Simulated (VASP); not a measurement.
Input of a VASP 6.6.1 run:

File INCAR:

```
SYSTEM = Mg7Se
  ALGO = Normal
  EDIFF = 1E-7
  EDIFFG = -0.08
  ENCUT = 600
  GGA = PE
  GGA_COMPAT = .FALSE.
  IBRION = 2
  ISIF = 3
  ISMEAR = 0
  LASPH = .TRUE.
  LCHARG = .FALSE.
  LREAL = .FALSE.
  LWAVE = .FALSE.
  NELM = 120
  NELMIN = 4
  NSW = 36
  PREC = Accurate
  SIGMA = 0.2
```

File KPOINTS:

```
k-points
0
G
  3 3 3
  0 0 0
```

File POSCAR:

```
Mg7Se
1.0
    6.3022101500      0.0000000000      0.0000000000
   -3.1511050800      5.4578740900      0.0000000000
    0.0000000000      0.0000000000      5.2978727300
Mg Se
7 1
Direct
    0.5004850000      0.0009700000      0.5000000000
    0.9990300000      0.4995150000      0.5000000000
    0.5004850000      0.4995150000      0.5000000000
    0.1673700100      0.8326299900      0.0000000000
    0.6652599700      0.8326299900      0.0000000000
    0.1673700100      0.3347400300      0.0000000000
    0.6666666700      0.3333333300      0.0000000000
    0.0000000000      0.0000000000      0.5000000000
```

Potentials or basis: VASP PAW PBE potentials, release 64 (Mg, Se).

The run is started by

```bash
$ cat potpaw_PBE.64/Mg/POTCAR potpaw_PBE.64/Se/POTCAR > POTCAR
$ mpirun -np 1 vasp_std > vasp.out
```

Estimate the relaxed volume.

22.31 Å³/atom.

Estimate the band gap on the k mesh.

zero (bands 10 and 11 overlap by 0.61 eV).

Predict the space group after relaxing (to 0.1 Å).

P-6m2 (No. 187).

Final structure:
```
Mg Se
1.0
     6.13696    0.00000    0.00000
    -3.06848    5.31476    0.00000
     0.00000    0.00000    5.47275
Mg Se
7 1
Direct
  0.50157 0.00314 0.50000
  0.99686 0.49843 0.50000
  0.50157 0.49843 0.50000
  0.16627 0.83373 0.00000
  0.66747 0.83373 0.00000
  0.16627 0.33253 0.00000
  0.66667 0.33333 0.00000
  0.00000 0.00000 0.50000
```

Caveat: the k points lie up to 0.39 Å⁻¹ apart in the final cell, too coarse for converged energies and pressures of a metal; semilocal functionals underestimate gaps, and a narrow one can read as zero.

The PBE cell relaxation behind this (8 atoms in its input) took 2.1 min (wall time) on one MPI rank of Intel Xeon (Emerald Rapids). The host was shared with other jobs, which can slow a run.
